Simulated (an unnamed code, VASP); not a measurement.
# In2BiP: VASP beside the unnamed code

Contents of INCAR:

```
SYSTEM = In2BiP
ALGO = Normal
EDIFF = 1E-6
ENCUT = 520
GGA = PE
ISIF = 2
ISMEAR = -1
LASPH = .True.
LCHARG = .False.
LREAL = .False.
LWAVE = .False.
NBANDS = 56
NELM = 60
PREC = Accurate
SIGMA = 0.02
```

Contents of KPOINTS:

```
k-points
0
Gamma
  6 6 2
  0 0 0
```

POSCAR

```
In2BiP
1.0
    4.4688040933      0.0000000000      0.0000000000
    0.0000000000      4.4688040933      0.0000000000
    0.0000000000      0.0000000000     12.6691245472
P In Bi
2 4 2
Direct
    0.5000000000      0.0000000000      0.1077352053
    0.0000000000      0.5000000000      0.8922647947
    0.5000000000      0.5000000000      0.0000000000
    0.0000000000      0.0000000000      0.7834586983
    0.5000000000      0.5000000000      0.5000000000
    0.0000000000      0.0000000000      0.2165413017
    0.5000000000      0.0000000000      0.6414184671
    0.0000000000      0.5000000000      0.3585815329
```

Input for the unnamed code:

```yaml
crystal:
  lattice:
    - [4.4688040933, 0.0, 0.0]
    - [0.0, 4.4688040933, 0.0]
    - [0.0, 0.0, 12.6691245472]
  atoms:
    - { symbol: P, position: [0.5, 0.0, 0.1077352053] }
    - { symbol: In, position: [0.5, 0.5, 0.0] }
    - { symbol: P, position: [0.0, 0.5, 0.8922647947] }
    - { symbol: In, position: [0.0, 0.0, 0.7834586983] }
    - { symbol: Bi, position: [0.5, 0.0, 0.6414184671] }
    - { symbol: In, position: [0.5, 0.5, 0.5] }
    - { symbol: Bi, position: [0.0, 0.5, 0.3585815329] }
    - { symbol: In, position: [0.0, 0.0, 0.2165413017] }
kpoints:
  mp_grid: { grid: [6, 6, 2] }
  band_path:
    path:
      - [0.0, 0.0, 0.0]
      - [0.0, 0.5, 0.0]
      - [0.5, 0.5, 0.0]
      - [0.0, 0.0, 0.5]
      - [0.0, 0.5, 0.5]
      - [0.5, 0.5, 0.5]
      - [0.0, 0.0, 0.15]
    npoints: 1
hamiltonian:
  xc: pbe
scf:
  occupations: { method: fermi_dirac, width: 0.02 }
  n_extra_bands: 6
output:
  forces: true
  stress: true
  eigenvalues: true
```

Alike in both runs: task single point; functional PBE; k mesh 6 × 6 × 2; occupations fermi-dirac, width 0.02 eV; no spin polarisation.

|  | VASP | unnamed code |
| --- | --- | --- |
| version | VASP 6.6.1 | unnamed code |
| potentials or method | VASP PAW PBE potentials, release 64 (P, In_d, Bi_d) | plane waves, PAW |
| plane-wave cutoff (eV) | 520 | 420 |
| valence electrons in the cell | 92 | 92 |

The unnamed code gave:

```
pressure (GPa)                     : 1.6
rms of the force components (eV/Å) : 0.018
```

Q: Estimate VASP's values.

A: Pressure (GPa): 1.5; rms of the force components (eV/Å): 0.018.

Spin-orbit coupling is off throughout.

Cost of the runs:

- unnamed code: 15 s of wall time on 2 threads of an Arm Neoverse V2, started by `dft run input.yaml --threads 2 --pin off --max-ram 3686MiB --backend cpu --events-out ev --progress --plain --runs-dir out`.

Each time is that of a single run on a shared host, so it is rough. A time includes anything else that the run computed. The unnamed code was a development build.
